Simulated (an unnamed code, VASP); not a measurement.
One calculation of WS2, two programs

The input INCAR:

```
SYSTEM = WS2
PREC = Accurate
ENCUT = 520
EDIFF = 1E-7
ISMEAR = 0
SIGMA = 0.05
LREAL = .FALSE.
LASPH = .TRUE.
NELM = 80
ALGO = Normal
ISIF = 2
LWAVE = .FALSE.
LCHARG = .FALSE.
NBANDS = 35
```

Contents of KPOINTS:

```
Automatic mesh
0
G
  12 12 4
  0 0 0
```

The input POSCAR:

```
WS2
1.0
    3.1812289120      0.0000000000      0.0000000000
   -1.5906144560      2.7550250530      0.0000000000
    0.0000000000      0.0000000000     12.3643864273
W S
2 4
Direct
    0.3333333333      0.6666666667      0.2500000000
    0.6666666667      0.3333333333      0.7500000000
    0.3333333333      0.6666666667      0.6282872193
    0.6666666667      0.3333333333      0.1282872193
    0.3333333333      0.6666666667      0.8717127807
    0.6666666667      0.3333333333      0.3717127807
```

Input for the unnamed code:

```yaml
crystal:
  lattice:
    - [3.181228912, 0.0, 0.0]
    - [-1.590614456, 2.755025053, 0.0]
    - [0.0, 0.0, 12.3643864273]
  atoms:
    - { symbol: W, position: [0.3333333333, 0.6666666667, 0.25] }
    - { symbol: W, position: [0.6666666667, 0.3333333333, 0.75] }
    - { symbol: S, position: [0.3333333333, 0.6666666667, 0.6282872193] }
    - { symbol: S, position: [0.6666666667, 0.3333333333, 0.1282872193] }
    - { symbol: S, position: [0.3333333333, 0.6666666667, 0.8717127807] }
    - { symbol: S, position: [0.6666666667, 0.3333333333, 0.3717127807] }
basis:
  ecutwfc: 420
kpoints:
  mp_grid: { grid: [12, 12, 4] }
hamiltonian:
  xc: lda
  pseudopotentials: { kind: paw, paw: { folder: soft_1 } }
scf:
  occupations: { method: gaussian, width: 0.05 }
output:
  forces: true
  stress: true
  eigenvalues: true
```

Alike in both runs: task single point; functional LDA; k mesh 12 × 12 × 4; occupations gaussian, width 0.05 eV; no spin polarisation.

|  | VASP | unnamed code |
| --- | --- | --- |
| version | VASP 6.6.1 | unnamed code |
| potentials or method | VASP PAW LDA potentials, release 64 (W_sv, S) | scalar-relativistic, plane waves, PAW |
| plane-wave cutoff (eV) | 520 | 420 |
| valence electrons in the cell | 52 | 52 |

```tsv
	VASP	unnamed code	unnamed code less VASP
gap on the k mesh at the Fermi level (eV)	0.70	0.68	-0.017
least direct gap on the mesh (eV)	1.58	1.57	-0.010
pressure (GPa)	0.9	0.6	-0.35
traceless stress, the component that is largest in VASP (GPa)	5.84	5.85	+0.010
rms of the force components (eV/Å)	0.418	0.397	-0.0212
```

The unnamed code warns that its potentials were made for another functional, while VASP's fit it. LDA's correlation is that of Perdew and Zunger in VASP and of Perdew and Wang (1992) in the unnamed code. Atom by atom the forces differ by 0.021 eV/Å (rms over components).

Spin-orbit coupling is off throughout.

Time and hardware:

- unnamed code: 7.5 s of wall time on 2 threads of an Arm Neoverse V1, started by `dft run input.yaml --threads 2 --pin off --max-ram 4096MiB --backend cpu --events-out ev --progress --plain --runs-dir out`.

Each run was timed once on a host shared with other jobs, which can slow it. A time includes anything else that the run computed. The unnamed code was a development build. These times show the scale of the cost.
